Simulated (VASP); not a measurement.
Wanted: the native input for a VASP 6.6.1 run.

| Quantity | Value |
| --- | --- |
| Task | relaxation of cell and atoms |
| Functional | PBE |
| Potentials or basis | VASP PAW PBE potentials, release 64 (Ti_sv, C) |
| Cutoff | 600 eV |
| k mesh | 8 × 8 × 8 |
| Occupations | gaussian, width 0.1 eV |
| Spin | no spin polarisation |
| Dipole correction | no |
| Further INCAR settings | ALGO = Normal; EDIFF = 1e-06; IBRION = 2; EDIFFG = -0.015; NSW = 80; ISIF = 3 |

The structure of TiC lies in POSCAR:

```
TiC
1.0
    4.3327798707      0.0000000000      0.0000000000
    0.0000000000     -4.3327798707      0.0000000000
    0.0000000000      0.0000000000     -4.3327798707
Ti C
4 4
Direct
    0.0000000000      0.0000000000      0.0000000000
    0.5000000000      0.5000000000      0.0000000000
    0.5000000000      0.0000000000      0.5000000000
    0.0000000000      0.5000000000      0.5000000000
    0.5000000000      0.0000000000      0.0000000000
    0.0000000000      0.5000000000      0.0000000000
    0.0000000000      0.0000000000      0.5000000000
    0.5000000000      0.5000000000      0.5000000000
```

The input as run:

INCAR

```
PREC     = Accurate       # precision mode
ENCUT    = 600            # plane-wave cutoff, eV
EDIFF    = 1E-6           # SCF threshold, eV
ISMEAR   = 0              # smearing method
SIGMA    = 0.1            # smearing width, eV
LREAL    = F              # projectors in reciprocal space
LASPH    = T              # aspherical terms in the spheres
NELM     = 60             # most SCF steps
ALGO     = Normal         # electronic algorithm
ISIF     = 3              # what is computed and relaxed
LWAVE    = F              # write WAVECAR
LCHARG   = F              # write CHGCAR
GGA      = PE             # functional
IBRION   = 2              # ionic algorithm
NSW      = 80             # ionic steps
EDIFFG   = -0.015         # ionic threshold
```

KPOINTS

```
regular mesh
0
Gamma
  8 8 8
```

Potentials or basis: VASP PAW PBE potentials, release 64 (Ti_sv, C).

The run is started by

```bash
$ cat potpaw_PBE.64/Ti_sv/POTCAR potpaw_PBE.64/C/POTCAR > POTCAR
$ mpirun -np 1 vasp_std > vasp.out
```

It gave:

```json
{
 "Pressure after relaxing": "0.1 GPa",
 "Band gap on the k mesh": "zero (bands 32 and 33 overlap by 0.79 eV)"
}
```

Caveat: the relaxation stopped at its first step, so nothing moved.

Wall time 57 s on 1 thread of Intel(R) Xeon(R) 6975P-C (Granite Rapids) (shared host), peak memory 0.26 GiB.
